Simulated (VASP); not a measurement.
Set up this calculation in VASP 6.6.1, as the native input.

- Task: single point
- Functional: LDA
- Potentials or basis: VASP PAW LDA potentials, release 64 (Zr_sv, Se, W_sv)
- Cutoff: 400 eV
- k mesh: 8 × 8 × 1
- Occupations: methfessel-paxton, width 0.1 eV
- Spin: no spin polarisation
- Dipole correction: yes
- Further INCAR settings: ALGO = Normal; EDIFF = 1e-06; NBANDS = 40; NELMDL = -8

The structure of Zr3WSe2 (an interface model) lies in POSCAR:

```
Zr3WSe2
1.0
    3.2472578898      0.0000000000      0.0000000000
   -1.6236289449      2.8122078252      0.0000000000
    0.0000000000      0.0000000000     25.1132430564
Zr Se W
3 2 1
Direct
    0.3333333333      0.6666666667      0.2787373970
    0.6666666667      0.3333333333      0.3734965292
    0.3333333333      0.6666666667      0.4724233939
    0.3333333333      0.6666666667      0.5825428423
    0.3333333333      0.6666666667      0.7162671475
    1.0000000000      0.0000000000      0.6501385719
```

One way to write it, as run:

INCAR

```
SYSTEM = Zr3WSe2
  PREC = Accurate
  ENCUT = 400
  EDIFF = 1E-6
  ISMEAR = 1
  SIGMA = 0.1
  LREAL = .False.
  LASPH = .True.
  NELM = 120
  ALGO = Normal
  ISIF = 2
  LWAVE = .False.
  LCHARG = .True.
  LDIPOL = .True.
  IDIPOL = 3
  DIPOL = 0.5 0.5 0.512
  GGA = CA
  LELF = .True.
  LVHAR = .True.
  LVACPOTAV = .True.
  NBANDS = 40
  GGA_COMPAT = .False.
  NELMDL = -8
```

KPOINTS

```
regular mesh
0
Gamma
  8 8 1
  0 0 0
```

Potentials or basis: VASP PAW LDA potentials, release 64 (Zr_sv, Se, W_sv).

Run with:

```console
$ cat potpaw_LDA.64/Zr_sv/POTCAR potpaw_LDA.64/Se/POTCAR potpaw_LDA.64/W_sv/POTCAR > POTCAR
$ mpirun -np 1 vasp_std > vasp.out
```

It gave:

```
Largest force          : 0.123 eV/Å
Band gap on the k mesh : zero (bands 31 and 32 overlap by 1.03 eV)
```

Caveat: spin-orbit coupling is left out, which moves the levels of the heavy elements.

Wall time 2.8 min on 1 thread of Intel(R) Xeon(R) Processor (Emerald Rapids) (shared host), peak memory 0.27 GiB.
